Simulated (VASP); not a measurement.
HfN, 2 atoms in the cell. It takes space group Fm-3m (No. 225, cubic). The conventional cell has a = 4.502 Å, b = 4.502 Å, c = 4.502 Å, α = 90.00°, β = 90.00°, γ = 90.00°. Within 3.0 Å of Hf (site symmetry m-3m) lie 6 N at 2.25 Å. Within 3.0 Å of N (site symmetry m-3m) lie 6 Hf at 2.25 Å. 

```yaml
Program: VASP 6.6.1
Task: single point
Functional: PBEsol
Potentials_or_basis: VASP PAW PBE potentials, release 64 (Hf_pv, N)
Cutoff: 600 eV
k_mesh: 13 × 13 × 13
Occupations: gaussian, width 0.05 eV
Spin: no spin polarisation
Dipole_correction: no
Further_INCAR_settings: ALGO = Normal; EDIFF = 1e-06; NBANDS = 14
```

Potentials or basis: VASP PAW PBE potentials, release 64 (Hf_pv, N).

Launch:

```console
$ cat potpaw_PBE.64/Hf_pv/POTCAR potpaw_PBE.64/N/POTCAR > POTCAR
$ mpirun -np 1 vasp_std > vasp.out
```

Hardware: 1 thread of Intel Xeon 8259CL (shared host).

Q: Estimate the wall time of this run.

A: It took 59 s on 1 thread of Intel Xeon 8259CL, on a shared host, peak memory 0.18 GiB. Counts: scf iterations 13, k points 84.
